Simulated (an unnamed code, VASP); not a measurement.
# Na in VASP and in the unnamed code

The input INCAR:

```
SYSTEM = Na
  PREC = Accurate
  ENCUT = 500
  EDIFF = 1E-7
  ISMEAR = -1
  SIGMA = 0.08
  LREAL = .False.
  LASPH = .True.
  NELM = 120
  ALGO = Normal
  ISIF = 3
  LWAVE = .False.
  LCHARG = .False.
  GGA = PE
  IBRION = 2
  NSW = 100
  EDIFFG = -0.005
  GGA_COMPAT = .False.
  NELMIN = 4
```

KPOINTS

```
Automatic mesh
0
Gamma
  13 13 13
  0 0 0
```

File POSCAR:

```
Na
1.0
   -2.0111349094      2.0111349094      2.0111349094
    2.0111349094     -2.0111349094      2.0111349094
    2.0111349094      2.0111349094     -2.0111349094
Na
1
Direct
    0.0000000000      0.0000000000      0.0000000000
```

Input for the unnamed code:

```yaml
crystal:
  lattice:
    - [-2.0111349094, 2.0111349094, 2.0111349094]
    - [2.0111349094, -2.0111349094, 2.0111349094]
    - [2.0111349094, 2.0111349094, -2.0111349094]
  atoms:
    - { symbol: Na, position: [0.0, 0.0, 0.0] }
kpoints:
  mp_grid: { grid: [13, 13, 13] }
scf:
  occupations: { method: fermi_dirac, width: 0.08 }
hamiltonian:
  xc: pbe
  pseudopotentials: { kind: paw, paw: { folder: soft_1 } }
output:
  forces: true
  stress: true
  write_density: true
  write_potential: true
  elf: true
  volumetric_format: npy
relax:
  f_tol: 0.005
  max_steps: 80
  cell: {}
```

Alike in both runs: task relaxation of cell and atoms; functional PBE; k mesh 13 × 13 × 13; occupations fermi-dirac, width 0.08 eV; no spin polarisation.

```csv
,VASP,unnamed code
version,VASP 6.6.1,unnamed code
potentials or method,"VASP PAW PBE potentials, release 64 (Na_pv)","PAW with the unnamed code's earlier generated frozen-core files (soft_1), scalar-relativistic"
plane-wave cutoff (eV),500,420
valence electrons in the cell,7,9
```

```tsv
	VASP	unnamed code	unnamed code less VASP
relaxed volume (Å³/atom)	36.62	36.96	+0.337
relaxed length of the cell vector where the two differ most in proportion (Å)	3.623	3.634	+0.0111
```

VASP's potentials hold 7 valence electrons a cell and the unnamed code's 9, so a difference there can come from the potentials and not from the codes.

How long it took:

- unnamed code: 4.7 s of wall time on 1 thread of an Arm Neoverse V2, started by `dft run input.yaml --threads 1 --pin off --max-ram 2048MiB --backend cpu --events-out ev --progress --plain --runs-dir out`.

Each time is that of a single run on a host shared with other jobs, which can slow it. The unnamed code's time covers its whole relaxation, of 5 steps. The unnamed code was a development build. These times show the scale of the cost.
